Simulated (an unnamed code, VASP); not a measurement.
One calculation of NbH, two programs

```
CELL_PARAMETERS angstrom
2.76440 0.00000 0.00000
0.00000 2.76440 0.00000
0.00000 0.00000 2.76440
ATOMIC_POSITIONS crystal
Nb 0.00000 0.00000 0.00000
H 0.50000 0.50000 0.50000
```

Alike in both runs: functional PBE; k mesh 20 × 20 × 20; occupations gaussian, width 0.1 eV; no spin polarisation.

The unnamed code relaxed the structure, and its values are those at the end. VASP's run is a single point on that final structure, the one shown.

|  | VASP | unnamed code |
| --- | --- | --- |
| version | VASP 6.6.1 | unnamed code |
| potentials or method | VASP PAW PBE potentials, release 64 (Nb_sv, H), cutoff 520 eV | scalar-relativistic, plane waves, PAW |
| valence electrons in the cell | 14 | 14 |

VASP gave:

* gap on the k mesh at the Fermi level (eV): none
* pressure (GPa): -0.3

Q: Estimate the unnamed code's values.

A: gap on the k mesh at the Fermi level (eV): none; pressure (GPa): 0.0.

A gap of «none» marks a metal or a gap that the smearing closes. The functional is the same, so the differences come from potentials, cutoffs and numerics.

Time and hardware:

|  | unnamed code | VASP |
| --- | --- | --- |
| wall time | 6.9 s | not given |
| run on | 1 thread | 1 core |
| processor | AMD EPYC 9R45 (Zen 5) | AMD EPYC 9R45 (Zen 5) |
| launch command | `dft run input.yaml --threads 1 --pin off --max-ram 2560MiB --backend cpu --events-out ev --progress --plain --runs-dir out` | `mpirun -np 1 vasp_std > vasp.out` |

Each time is that of a single run on a host shared with other jobs, which can slow it. The unnamed code's time covers its whole relaxation, of 5 steps. The unnamed code was a development build. These times show the scale of the cost.
